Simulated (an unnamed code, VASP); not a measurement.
**ZrAl3N4: VASP beside the unnamed code**

```
Zr Al N
1.0
     3.33498    0.00000    0.00000
     0.00000    3.33498    0.00000
     0.00000    0.00000    9.43274
Zr Al N
1 3 4
Cartesian
  1.6675 1.6675 0.0000
  0.0000 0.0000 7.0746
  0.0000 0.0000 2.3582
  1.6675 1.6675 4.7164
  0.0000 0.0000 0.0000
  1.6675 1.6675 2.3582
  0.0000 0.0000 4.7164
  1.6675 1.6675 7.0746
```

Alike in both runs: task relaxation of cell and atoms; functional PBE; k mesh 6 × 6 × 2; occupations gaussian, width 0.1 eV; no spin polarisation.

```csv
,VASP,unnamed code
version,VASP 6.6.1,unnamed code
potentials or method,"VASP PAW PBE potentials, release 64 (Zr_sv, Al, N), cutoff 600 eV","scalar-relativistic, plane waves, PAW"
valence electrons in the cell,41,41
```

The unnamed code gave:

```
gap on the k mesh at the Fermi level, each at its own relaxed structure (eV) : none
relaxed volume (Å³/atom)                                                     : 9.74
relaxed cell length with the largest relative difference (Å)                 : 8.512
```

Task: What did VASP give for the same quantities?

Result: gap on the k mesh at the Fermi level, each at its own relaxed structure (eV): none; relaxed volume (Å³/atom): 9.73; relaxed cell length with the largest relative difference (Å): 8.489.

A gap of «none» marks a metal or a gap that the smearing closes.

Noted on VASP's run: the volume moved by over 15 %.

Run times:

|  | VASP | unnamed code |
| --- | --- | --- |
| wall time | not given | 19 s |
| run on | 1 core | 1 thread |
| processor | Intel Xeon 6975P-C (Granite Rapids) | Intel Xeon 6975P-C (Granite Rapids) |
| launch command | `mpirun -np 1 vasp_std > vasp.out` | `dft run input.yaml --threads 1 --pin off --max-ram 2560MiB --backend cpu --events-out ev --progress --plain --runs-dir out` |

Each time is that of a single run on a host shared with other jobs, which can slow it. The unnamed code's time covers its whole relaxation, of 9 steps. The unnamed code was a development build. These times show the scale of the cost.
